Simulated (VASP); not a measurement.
# HfB (Fm-3m) in VASP: single point with PBE

Aim: the single point of HfB with PBE.

Program: VASP 6.6.1. These are calculated values, not measurements. Logs are shortened: lines on timing, memory, paths and dates and some standing lists are left out, and cuts for length are marked.

### 1 The cell of the first run

The structure is cubic, space group Fm-3m (No. 225). Conventional cell: a = 4.620 Å, b = 4.620 Å, c = 4.620 Å, α = 90.00°, β = 90.00°, γ = 90.00°. Within 3.1 Å of Hf (site symmetry m-3m) lie 6 B at 2.31 Å. Within 3.1 Å of B (site symmetry m-3m) lie 6 Hf at 2.31 Å.

### 2 Single point, PBE

INCAR

```
SYSTEM = HfB
PREC = Accurate
ENCUT = 500
EDIFF = 1E-6
ISMEAR = -1
SIGMA = 0.02
LREAL = .False.
LASPH = .True.
NELM = 120
ALGO = Normal
ISIF = 2
LWAVE = .False.
LCHARG = .True.
GGA = PE
LELF = .True.
LVHAR = .True.
NBANDS = 14
GGA_COMPAT = .False.
```

KPOINTS

```
regular mesh
0
Gamma
  12 12 12
  0 0 0
```

POSCAR

```
HfB
1.0
    0.0000000000      2.3100000000      2.3100000000
    2.3100000000      0.0000000000      2.3100000000
    2.3100000000      2.3100000000      0.0000000000
Hf B
1 1
Direct
    0.5000000000      0.5000000000      0.5000000000
    0.0000000000      0.0000000000      0.0000000000
```

Potentials or basis: VASP PAW PBE potentials, release 64 (Hf_pv, B).

Launch:

```bash
$ cat potpaw_PBE.64/Hf_pv/POTCAR potpaw_PBE.64/B/POTCAR > POTCAR
$ mpirun -np 1 vasp_std > vasp.out
```

OUTCAR:

```text
SYSTEM = HfB
   PREC = Accurate
   ENCUT = 500
   EDIFF = 1E-6
   ISMEAR = -1
   LREAL = .False.
   LASPH = .True.
   NELM = 120
   ISIF = 2
   GGA = PE

 ion  position               nearest neighbor table
   1  0.500  0.500  0.500-   2 2.31   2 2.31   2 2.31   2 2.31   2 2.31   2 2.31
   2  0.000  0.000  0.000-   1 2.31   1 2.31   1 2.31   1 2.31   1 2.31   1 2.31

  LATTYP: Found a face centered cubic cell.
 ALAT       =     4.6200000000

  Lattice vectors:

 A1 = (   0.0000000000,   2.3100000000,   2.3100000000)
 A2 = (   2.3100000000,   0.0000000000,   2.3100000000)
 A3 = (   2.3100000000,   2.3100000000,   0.0000000000)

Analysis of symmetry for initial positions (statically):
=====================================================================
 Subroutine PRICEL returns:
 Original cell was already a primitive cell.

 Routine SETGRP: Setting up the symmetry group for a
 face centered cubic supercell.

 Subroutine GETGRP returns: Found 48 space group operations
 (whereof 48 operations were pure point group operations)
 out of a pool of 48 trial point group operations.

The static configuration has the point symmetry O_h .

Analysis of symmetry for dynamics (positions and initial velocities):
=====================================================================
 Subroutine PRICEL returns:
 Original cell was already a primitive cell.

 Routine SETGRP: Setting up the symmetry group for a
 face centered cubic supercell.

 Subroutine GETGRP returns: Found 48 space group operations
 (whereof 48 operations were pure point group operations)
 out of a pool of 48 trial point group operations.

The dynamic configuration has the point symmetry O_h .

 Subroutine INISYM returns: Found 48 space group operations
 (whereof 48 operations are pure point group operations),
 and found     1 'primitive' translations

----------------------------------------------------------------------------------------

                                     Primitive cell

  volume of cell :      24.6528

  direct lattice vectors                    reciprocal lattice vectors
     0.000000000  2.310000000  2.310000000    -0.216450216  0.216450216  0.216450216
     2.310000000  0.000000000  2.310000000     0.216450216 -0.216450216  0.216450216
     2.310000000  2.310000000  0.000000000     0.216450216  0.216450216 -0.216450216

  length of vectors
     3.266833329  3.266833329  3.266833329     0.374902772  0.374902772  0.374902772

  position of ions in fractional coordinates (direct lattice)
     0.500000000  0.500000000  0.500000000
     0.000000000  0.000000000  0.000000000

  ion indices of the primitive-cell ions
   primitive index   ion index
                 1           1
                 2           2

----------------------------------------------------------------------------------------

 KPOINTS: regular mesh

Automatic generation of k-mesh.
 Grid dimensions read from file:
 generate k-points for:   12   12   12

 Generating k-lattice:

  Cartesian coordinates                     Fractional coordinates (reciprocal lattice)
    -0.018037518  0.018037518  0.018037518     0.083333333  0.000000000  0.000000000
     0.018037518 -0.018037518  0.018037518     0.000000000  0.083333333  0.000000000
     0.018037518  0.018037518 -0.018037518     0.000000000  0.000000000  0.083333333

  Length of vectors
     0.031241898  0.031241898  0.031241898

  Shift w.r.t. Gamma in fractional coordinates (k-lattice)
     0.000000000  0.000000000  0.000000000

 Subroutine IBZKPT returns following result:
 ===========================================

 Found     72 irreducible k-points:

 Following reciprocal coordinates:
            Coordinates               Weight
  0.000000  0.000000  0.000000      1.000000
  0.083333  0.000000  0.000000      8.000000
  0.166667  0.000000  0.000000      8.000000
  0.250000  0.000000  0.000000      8.000000
  0.333333  0.000000  0.000000      8.000000
  0.416667  0.000000  0.000000      8.000000
[... 16 lines left out ...]
  0.500000  0.166667  0.000000     24.000000
 -0.416667  0.166667  0.000000     24.000000
 [... further k-points ...]
   k-points           NKPTS =     72   k-points in BZ     NKDIM =     72   number of bands    NBANDS=     14
   number of dos      NEDOS =    301   number of ions     NIONS =      2
   total plane-waves  NPLWV =  13824
   dimension x,y,z NGX =    24 NGY =   24 NGZ =   24
   dimension x,y,z NGXF=    48 NGYF=   48 NGZF=   48
   ions per type =               1   1
   NGX,Y,Z   is equivalent  to a cutoff of  12.21, 12.21, 12.21 a.u.
   NGXF,Y,Z  is equivalent  to a cutoff of  24.43, 24.43, 24.43 a.u.
 SYSTEM =  HfB
   PREC   = accura    normal or accurate (medium, high low for compatibility)
   ISTART =      0    job   : 0-new  1-cont  2-samecut
   ICHARG =      2    charge: 1-file 2-atom 10-const
   ISPIN  =      1    spin polarized calculation?
   LNONCOLLINEAR =      F non collinear calculations
   LSORBIT =      F    spin-orbit coupling
   LASPH  =      T    aspherical Exc in radial PAW
   ENCUT  =  500.0 eV  36.75 Ry    6.06 a.u.   5.96  5.96  5.96*2*pi/ulx,y,z
   NELM   =    120;   NELMIN=  2; NELMDL= -5     # of ELM steps
   EDIFF  = 0.1E-05   stopping-criterion for ELM
   LREAL  =      F    real-space projection
   EDIFFG = 0.1E-04   stopping-criterion for IOM
   NSW    =      0    number of steps for IOM
   IBRION =     -1    ionic relax: 0-MD 1-quasi-New 2-CG
   NFREE  =      0    steps in history (QN), initial steepest desc. (CG)
   ISIF   =      2    stress and relaxation
   ISYM   =      2    0-nonsym 1-usesym 2-fastsym
   POTIM  = 0.5000    time-step for ionic-motion
   TEBEG  =    0.0;   TEEND  =   0.0 temperature during run
   PSTRESS=    0.0 pullay stress
   NELECT =      13.0000    total number of electrons
   NUPDOWN=      -1.0000    fix difference up-down
   EMIN   =  10.00;   EMAX   =-10.00  energy-range for DOS
   EFERMI =   0.00;   METHOD = LEGACY
   ISMEAR =    -1;   SIGMA  =   0.02  broadening in eV -4-tet -1-fermi 0-gaus
   EFERMI_NEDOS =   21; number of points for ismear=-14 and -15
   IALGO  =     38    algorithm
   IMIX   =      4    mixing-type and parameters
     AMIX     =   0.40;   BMIX     =  1.00
     AMIX_MAG =   1.60;   BMIX_MAG =  1.00
  volume/ion in A,a.u.               =      12.33        83.18
  Fermi-wavevector in a.u.,A,eV,Ry     =   1.322617  2.499383 23.800871  1.749315
  Thomas-Fermi vector in A             =   2.452285
   LORBIT       =      0    0 simple, 1 ext, 2 COOP (PROOUT), +10 PAW based schemes
   GGA     = PE    functional components
   LHFCALC =     F    Hartree Fock is set to
   AEXX    =    0.0000 exact exchange contribution
   IVDW    =     0    specifies the selected vdW correction
   LEPSILON=     F    determine dielectric tensor
   LRPA    =     F    only Hartree local field effects (RPA)
 non-spin polarized calculation
  energy-cutoff  :      500.00
  volume of cell :       24.65
 maximum number of plane-waves:       642
   NGX = 11   NGY = 11   NGZ = 11

 number of electron      13.0000002 magnetization

 Free energy of the ion-electron system (eV)
  ---------------------------------------------------
  ext. energy  EPLUGINS =         0.00000000
  ---------------------------------------------------
  free energy    TOTEN  =       -17.15716576 eV

  energy without entropy =      -17.15621232  energy(sigma->0) =      -17.15668904

 E-fermi :   5.1276     XC(G=0): -12.3029

 val. band max:        5.1064854282   @ k =   0.2500   0.0833   0.0000
 cond. band min:       5.1368303331   @ k =   0.5000   0.2500   0.0000
 fundamental gap:      0.0303449049
 Fermi energy:         5.1275507597

 k-point     1 :       0.0000    0.0000    0.0000
  band No.  band energies     occupation
      1     -23.1732      2.00000
      2     -23.1732      2.00000
      3     -23.1732      2.00000
      4      -4.4462      2.00000
      5       7.3267      0.00000
      6       7.3267      0.00000
      7       7.3267      0.00000
      8       9.0871      0.00000
      9       9.0871      0.00000
     10       9.0871      0.00000
     11       9.3528      0.00000
     12       9.3528      0.00000
     13      16.8019      0.00000
     14      18.1406      0.00000

 k-point     2 :       0.0833    0.0000    0.0000
  band No.  band energies     occupation
      1     -23.2256      2.00000
      2     -23.1785      2.00000
      3     -23.1785      2.00000
      4      -4.2448      2.00000
      5       6.6465      0.00000
      6       7.1230      0.00000
      7       7.1230      0.00000
      8       8.0892      0.00000
      9       8.0892      0.00000
     10       9.4455      0.00000
     11      10.9590      0.00000
     12      10.9590      0.00000
     13      17.3182      0.00000
     14      18.3665      0.00000

 k-point     3 :       0.1667    0.0000    0.0000
  band No.  band energies     occupation
      1     -23.3660      2.00000
      2     -23.1929      2.00000
      3     -23.1929      2.00000
      4      -3.6695      2.00000
      5       5.4093      0.00000
      6       6.0914      0.00000
      7       6.0914      0.00000
      8       8.3575      0.00000
      9       8.3575      0.00000
     10       9.8903      0.00000
     11      12.9072      0.00000
     12      12.9072      0.00000
     13      18.6274      0.00000
     14      18.8959      0.00000
[... 324 lines left out ...]
 k-point    23 :       0.5000    0.1667    0.0000
  band No.  band energies     occupation
      1     -23.8278      2.00000
      2     -23.3635      2.00000
      3     -23.2971      2.00000
      4      -0.1399      2.00000
      5       1.4334      2.00000
      6       3.9169      2.00000
      7       4.3920      2.00000
      8       9.7159      0.00000
      9      11.9180      0.00000
     10      12.5890      0.00000
     11      15.7195      0.00000
     12      16.6775      0.00000
     13      18.9027      0.00000
     14      20.2823      0.00000

 k-point    24 :      -0.4167    0.1667    0.0000
  band No.  band energies     occupation
      1     -23.8344      2.00000
      2     -23.3892      2.00000
      3     -23.2791      2.00000
      4       0.3732      2.00000
      5       0.9497      2.00000
      6       3.9262      2.00000
      7       4.1244      2.00000
      8      10.8927      0.00000
      9      11.2604      0.00000
     10      12.0988      0.00000
     11      15.9815      0.00000
     12      17.0280      0.00000
     13      18.3691      0.00000
     14      20.3034      0.00000

 [... further k-points ...]

------------------------ aborting loop because EDIFF is reached ----------------------------------------

  FORCE on cell =-STRESS in cart. coord.  units (eV):
  Direction    XX          YY          ZZ          XY          YZ          ZX
  --------------------------------------------------------------------------------------
  -------------------------------------------------------------------------------------
  Total        4.7291313      4.7291313      4.7291313      0.0000000     -0.0000000     -0.0000000
  in kB      307.3449026    307.3449026    307.3449026      0.0000000     -0.0000000     -0.0000000
  external PRESSURE =     307.3449026 kB  Pullay stress =       0.0000000 kB

 VOLUME and BASIS-vectors are now :
 -----------------------------------------------------------------------------
  energy-cutoff  :      500.00
  volume of cell :       24.65
      direct lattice vectors                 reciprocal lattice vectors
     0.000000000  2.310000000  2.310000000    -0.216450216  0.216450216  0.216450216
     2.310000000  0.000000000  2.310000000     0.216450216 -0.216450216  0.216450216
     2.310000000  2.310000000  0.000000000     0.216450216  0.216450216 -0.216450216

 POSITION                                       TOTAL-FORCE (eV/Angst)
 -----------------------------------------------------------------------------------
      2.31000      2.31000      2.31000        -0.000000     -0.000000     -0.000000
      0.00000      0.00000      0.00000         0.000000      0.000000      0.000000
 -----------------------------------------------------------------------------------
    total drift:                                0.000000     -0.000000      0.000000

  FREE ENERGIE OF THE ION-ELECTRON SYSTEM (eV)
  ---------------------------------------------------
  free  energy   TOTEN  =       -17.1571657568 eV

  energy  without entropy=      -17.1562123219  energy(sigma->0) =      -17.15668904
```

Run time: 15 s. Hardware: 1 thread of Intel Xeon 8481C, shared host; peak memory 0.15 GiB.

What came out:

```
Free energy            : -17.1572 eV
Pressure               : 30.7 GPa
Band gap on the k mesh : zero (an odd number of electrons rules out a gap without spin polarisation)
```

Caveat: the cell stands under pressure; spin-orbit coupling is left out, which moves the levels of the heavy elements; an odd number of electrons without spin polarisation forces a metal; a magnetic or distorted state may lie lower.

The gap in the log of VASP goes by the Fermi energy; the results here count the filled bands.